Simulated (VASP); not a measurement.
# CdAg3 (I4/mmm) in VASP: a series of runs

CdAg3 is run at these levels: LDA; tasks: single point.

All numbers are computed with VASP 6.6.1; they aren't measurements. Logs are shortened: lines on timing, memory, paths and dates and some standing lists are left out, and cuts for length are marked.

## Step 1: The cell of the first run

It takes space group I4/mmm (No. 139, tetragonal). The conventional cell has a = 4.154 Å, b = 4.154 Å, c = 8.348 Å, α = 90.00°, β = 90.00°, γ = 90.00°. Cd (site symmetry 4/mmm) has 12 Ag at 2.94 Å within 3.9 Å. Within 3.9 Å of Ag (site symmetry -4m2) lie 8 Ag at 2.94 Å and 4 Cd at 2.94 Å. Ag (site symmetry 4/mmm) has 4 Cd at 2.94 Å and 8 Ag at 2.94 Å within 3.9 Å.

## Step 2: Single point, LDA

INCAR reads:

```
SYSTEM = CdAg3
PREC     = Accurate       ! precision mode
ENCUT    = 500            ! plane-wave cutoff, eV
EDIFF    = 1E-6           ! SCF threshold, eV
ISMEAR   = -1             ! smearing method
SIGMA    = 0.15           ! smearing width, eV
LREAL    = .FALSE.        ! projectors in reciprocal space
LASPH    = .TRUE.         ! aspherical terms in the spheres
NELM     = 120            ! most SCF steps
ALGO     = Normal         ! electronic algorithm
ISIF     = 2              ! what is computed and relaxed
LWAVE    = .FALSE.        ! write WAVECAR
LCHARG   = .FALSE.        ! write CHGCAR
GGA      = CA             ! functional
NBANDS   = 30             ! bands
GGA_COMPAT= .FALSE.
```

KPOINTS reads:

```
Automatic mesh
0
G
  8 8 8
  0 0 0
```

POSCAR reads:

```
CdAg3
1.0
    5.1038550000      0.0000000000      0.0000000000
    1.7234764627      4.8040571129      0.0000000000
   -3.4136657912     -2.4020285986      2.9370870499
Cd Ag
1 3
Direct
    0.0000000000      0.0000000000      0.0000000000
    0.7500000000      0.2500000000      0.5000000000
    0.2500000000      0.7500000000      0.5000000000
    0.5000000000      0.5000000000      0.0000000000
```

Potentials or basis: VASP PAW LDA potentials, release 64 (Cd, Ag).

Command:

```
$ cat potpaw_LDA.64/Cd/POTCAR potpaw_LDA.64/Ag/POTCAR > POTCAR
$ mpirun -np 1 vasp_std > vasp.out
```

OUTCAR:

```text
SYSTEM = CdAg3
   PREC = Accurate
   ENCUT = 500
   EDIFF = 1E-6
   ISMEAR = -1
   LREAL = .FALSE.
   LASPH = .TRUE.
   NELM = 120
   ISIF = 2
   GGA = CA

 ion  position               nearest neighbor table
   1  0.000  0.000  0.000-   4 2.94   4 2.94   4 2.94   4 2.94   3 2.94   2 2.94   2 2.94   3 2.94
                             3 2.94   2 2.94   3 2.94   2 2.94
   2  0.750  0.250  0.500-   3 2.94   3 2.94   3 2.94   3 2.94   1 2.94   4 2.94   4 2.94   1 2.94
                             1 2.94   4 2.94   4 2.94   1 2.94
   3  0.250  0.750  0.500-   2 2.94   2 2.94   2 2.94   2 2.94   4 2.94   1 2.94   1 2.94   4 2.94
                             4 2.94   1 2.94   4 2.94   1 2.94
   4  0.500  0.500  0.000-   1 2.94   1 2.94   1 2.94   1 2.94   2 2.94   3 2.94   3 2.94   2 2.94
                             2 2.94   3 2.94   3 2.94   2 2.94

  LATTYP: Found a body centered tetragonal cell.
 ALAT       =     4.1536684134
 C/A-ratio  =     2.0098230919

  Lattice vectors:

 A1 = (   5.1038550000,   0.0000000000,   0.0000000000)
 A2 = (   1.7234764627,   4.8040571129,   0.0000000000)
 A3 = (  -3.4136657912,  -2.4020285986,   2.9370870499)

Analysis of symmetry for initial positions (statically):
=====================================================================
 Subroutine PRICEL returns:
 Original cell was already a primitive cell.

 Routine SETGRP: Setting up the symmetry group for a
 body centered tetragonal supercell.

 Subroutine GETGRP returns: Found 16 space group operations
 (whereof 16 operations were pure point group operations)
 out of a pool of 16 trial point group operations.

The static configuration has the point symmetry D_4h.

Analysis of symmetry for dynamics (positions and initial velocities):
=====================================================================
 Subroutine PRICEL returns:
 Original cell was already a primitive cell.

 Routine SETGRP: Setting up the symmetry group for a
 body centered tetragonal supercell.

 Subroutine GETGRP returns: Found 16 space group operations
 (whereof 16 operations were pure point group operations)
 out of a pool of 16 trial point group operations.

The dynamic configuration has the point symmetry D_4h.

 Subroutine INISYM returns: Found 16 space group operations
 (whereof 16 operations are pure point group operations),
 and found     1 'primitive' translations

----------------------------------------------------------------------------------------

                                     Primitive cell

  volume of cell :      72.0151

  direct lattice vectors                    reciprocal lattice vectors
     5.103855000  0.000000000  0.000000000     0.195930331 -0.070290862  0.170236701
     1.723476463  4.804057113  0.000000000     0.000000000  0.208157392  0.170236701
    -3.413665791 -2.402028599  2.937087050     0.000000000  0.000000000  0.340473395

  length of vectors
     5.103855000  5.103855000  5.103855000     0.268905251  0.268905251  0.340473395

  position of ions in fractional coordinates (direct lattice)
     0.000000000  0.000000000  0.000000000
     0.750000000  0.250000000  0.500000000
     0.250000000  0.750000000  0.500000000
     0.500000000  0.500000000  0.000000000

  ion indices of the primitive-cell ions
   primitive index   ion index
                 1           1
                 2           2
                 3           3
                 4           4

----------------------------------------------------------------------------------------

 KPOINTS: Automatic mesh

Automatic generation of k-mesh.
 Grid dimensions read from file:
 generate k-points for:    8    8    8

 Generating k-lattice:

  Cartesian coordinates                     Fractional coordinates (reciprocal lattice)
     0.024491291 -0.008786358  0.021279588     0.125000000  0.000000000 -0.000000000
     0.000000000  0.026019674  0.021279588     0.000000000  0.125000000  0.000000000
     0.000000000  0.000000000  0.042559174     0.000000000  0.000000000  0.125000000

  Length of vectors
     0.033613156  0.033613156  0.042559174

  Shift w.r.t. Gamma in fractional coordinates (k-lattice)
     0.000000000  0.000000000  0.000000000

 Subroutine IBZKPT returns following result:
 ===========================================

 Found     59 irreducible k-points:

 Following reciprocal coordinates:
            Coordinates               Weight
  0.000000  0.000000  0.000000      1.000000
  0.125000  0.000000  0.000000      8.000000
  0.250000  0.000000  0.000000      8.000000
  0.375000  0.000000  0.000000      8.000000
  0.500000  0.000000  0.000000      4.000000
  0.125000  0.125000  0.000000      8.000000
[... 16 lines left out ...]
  0.250000  0.125000  0.125000     16.000000
  0.375000  0.125000  0.125000      8.000000
 [... further k-points ...]
   k-points           NKPTS =     59   k-points in BZ     NKDIM =     59   number of bands    NBANDS=     30
   number of dos      NEDOS =    301   number of ions     NIONS =      4
   total plane-waves  NPLWV =  64000
   dimension x,y,z NGX =    40 NGY =   40 NGZ =   40
   dimension x,y,z NGXF=    80 NGYF=   80 NGZF=   80
   ions per type =               1   3
   NGX,Y,Z   is equivalent  to a cutoff of  13.03, 13.03, 13.03 a.u.
   NGXF,Y,Z  is equivalent  to a cutoff of  26.06, 26.06, 26.06 a.u.
 SYSTEM =  CdAg3
   PREC   = accura    normal or accurate (medium, high low for compatibility)
   ISTART =      0    job   : 0-new  1-cont  2-samecut
   ICHARG =      2    charge: 1-file 2-atom 10-const
   ISPIN  =      1    spin polarized calculation?
   LNONCOLLINEAR =      F non collinear calculations
   LSORBIT =      F    spin-orbit coupling
   LASPH  =      T    aspherical Exc in radial PAW
   ENCUT  =  500.0 eV  36.75 Ry    6.06 a.u.   9.31  9.31  9.31*2*pi/ulx,y,z
   NELM   =    120;   NELMIN=  2; NELMDL= -5     # of ELM steps
   EDIFF  = 0.1E-05   stopping-criterion for ELM
   LREAL  =      F    real-space projection
   EDIFFG = 0.1E-04   stopping-criterion for IOM
   NSW    =      0    number of steps for IOM
   IBRION =     -1    ionic relax: 0-MD 1-quasi-New 2-CG
   NFREE  =      0    steps in history (QN), initial steepest desc. (CG)
   ISIF   =      2    stress and relaxation
   ISYM   =      2    0-nonsym 1-usesym 2-fastsym
   POTIM  = 0.5000    time-step for ionic-motion
   TEBEG  =    0.0;   TEEND  =   0.0 temperature during run
   PSTRESS=    0.0 pullay stress
   NELECT =      45.0000    total number of electrons
   NUPDOWN=      -1.0000    fix difference up-down
   EMIN   =  10.00;   EMAX   =-10.00  energy-range for DOS
   EFERMI =   0.00;   METHOD = LEGACY
   ISMEAR =    -1;   SIGMA  =   0.15  broadening in eV -4-tet -1-fermi 0-gaus
   EFERMI_NEDOS =   21; number of points for ismear=-14 and -15
   IALGO  =     38    algorithm
   IMIX   =      4    mixing-type and parameters
     AMIX     =   0.40;   BMIX     =  1.00
     AMIX_MAG =   1.60;   BMIX_MAG =  1.00
  volume/ion in A,a.u.               =      18.00       121.50
  Fermi-wavevector in a.u.,A,eV,Ry     =   1.399602  2.644864 26.652260  1.958886
  Thomas-Fermi vector in A             =   2.522645
   LORBIT       =      0    0 simple, 1 ext, 2 COOP (PROOUT), +10 PAW based schemes
   GGA     = CA    functional components
   LHFCALC =     F    Hartree Fock is set to
   AEXX    =    0.0000 exact exchange contribution
   IVDW    =     0    specifies the selected vdW correction
   LEPSILON=     F    determine dielectric tensor
   LRPA    =     F    only Hartree local field effects (RPA)
 non-spin polarized calculation
  energy-cutoff  :      500.00
  volume of cell :       72.02
 maximum number of plane-waves:      1847
 NGX is ok and might be reduce to    40

 number of electron      45.0000006 magnetization

 Free energy of the ion-electron system (eV)
  ---------------------------------------------------
  ext. energy  EPLUGINS =         0.00000000
  ---------------------------------------------------
  free energy    TOTEN  =       -13.02086341 eV

  energy without entropy =      -12.93262637  energy(sigma->0) =      -12.97674489

 E-fermi :   6.6603     XC(G=0): -12.3000

 val. band max:        6.6013797637   @ k =  -0.2500   0.2500   0.1250
 cond. band min:       6.6605412058   @ k =   0.2500   0.2500   0.0000
 fundamental gap:      0.0591614420
 Fermi energy:         6.6603341116

 k-point     1 :       0.0000    0.0000    0.0000
  band No.  band energies     occupation
      1      -2.2175      2.00000
      2      -2.2067      2.00000
      3      -2.1981      2.00000
      4      -2.0766      2.00000
      5      -2.0766      2.00000
      6      -1.6323      2.00000
[... 22 lines left out ...]
     29      12.7759      0.00000
     30      13.4195      0.00000

 k-point     2 :       0.1250    0.0000    0.0000
  band No.  band energies     occupation
      1      -2.1947      2.00000
      2      -2.1914      2.00000
      3      -2.1660      2.00000
      4      -2.0878      2.00000
      5      -2.0804      2.00000
      6      -1.4412      2.00000
[... 22 lines left out ...]
     29      13.3549      0.00000
     30      14.5508      0.00000

 k-point     3 :       0.2500    0.0000    0.0000
  band No.  band energies     occupation
      1      -2.1720      2.00000
      2      -2.1394      2.00000
      3      -2.1164      2.00000
      4      -2.0879      2.00000
      5      -2.0714      2.00000
      6      -0.8842      2.00000
[... 22 lines left out ...]
     29      14.2272      0.00000
     30      14.7481      0.00000

 k-point     4 :       0.3750    0.0000    0.0000
  band No.  band energies     occupation
      1      -2.1722      2.00000
      2      -2.1077      2.00000
      3      -2.1036      2.00000
      4      -2.0733      2.00000
      5      -1.9877      2.00000
      6      -0.0754      2.00000
[... 616 lines left out ...]
     29      16.7755      0.00000
     30      17.0540      0.00000

 k-point    23 :       0.2500    0.1250    0.1250
  band No.  band energies     occupation
      1      -2.1862      2.00000
      2      -2.1824      2.00000
      3      -2.1155      2.00000
      4      -2.0343      2.00000
      5      -1.9687      2.00000
      6       0.1334      2.00000
[... 22 lines left out ...]
     29      15.7365      0.00000
     30      17.1892      0.00000

 k-point    24 :       0.3750    0.1250    0.1250
  band No.  band energies     occupation
      1      -2.1864      2.00000
      2      -2.1752      2.00000
      3      -2.1356      2.00000
      4      -2.0351      2.00000
      5      -1.9398      2.00000
      6       0.2949      2.00000
[... 22 lines left out ...]
     29      17.3508      0.00000
     30      17.6178      0.00000

 [... further k-points ...]

------------------------ aborting loop because EDIFF is reached ----------------------------------------

  FORCE on cell =-STRESS in cart. coord.  units (eV):
  Direction    XX          YY          ZZ          XY          YZ          ZX
  --------------------------------------------------------------------------------------
  -------------------------------------------------------------------------------------
  Total       -3.4567550     -3.3876046     -3.3197895     -0.0963757      0.0000000      0.0000001
  in kB      -76.9052295    -75.3667847    -73.8580481     -2.1441479      0.0000011      0.0000015
  external PRESSURE =     -75.3766874 kB  Pullay stress =       0.0000000 kB

 VOLUME and BASIS-vectors are now :
 -----------------------------------------------------------------------------
  energy-cutoff  :      500.00
  volume of cell :       72.02
      direct lattice vectors                 reciprocal lattice vectors
     5.103855000  0.000000000  0.000000000     0.195930331 -0.070290862  0.170236701
     1.723476463  4.804057113  0.000000000     0.000000000  0.208157392  0.170236701
    -3.413665791 -2.402028599  2.937087050     0.000000000  0.000000000  0.340473395

 POSITION                                       TOTAL-FORCE (eV/Angst)
 -----------------------------------------------------------------------------------
      0.00000      0.00000      0.00000        -0.000000      0.000000      0.000000
      2.55193     -0.00000      1.46854        -0.000000      0.000000      0.000000
      0.86174      2.40203      1.46854         0.000000     -0.000000     -0.000000
      3.41367      2.40203      0.00000        -0.000000      0.000000      0.000000
 -----------------------------------------------------------------------------------
    total drift:                                0.000000      0.000000     -0.000000

  FREE ENERGIE OF THE ION-ELECTRON SYSTEM (eV)
  ---------------------------------------------------
  free  energy   TOTEN  =       -13.0208634055 eV

  energy  without entropy=      -12.9326263697  energy(sigma->0) =      -12.97674489
```

Wall time 1.9 min (1 thread of Intel Xeon 8481C, shared host); peak memory 0.26 GiB.

Results:

- Free energy: -13.0209 eV
- Pressure: -7.5 GPa
- Band gap on the k mesh: zero (an odd number of electrons rules out a gap without spin polarisation)

Caveat: the cell stands under tension.

(Part 1 of 2 ends here.)

The gap in the log of VASP goes by the Fermi energy; the results here count the filled bands.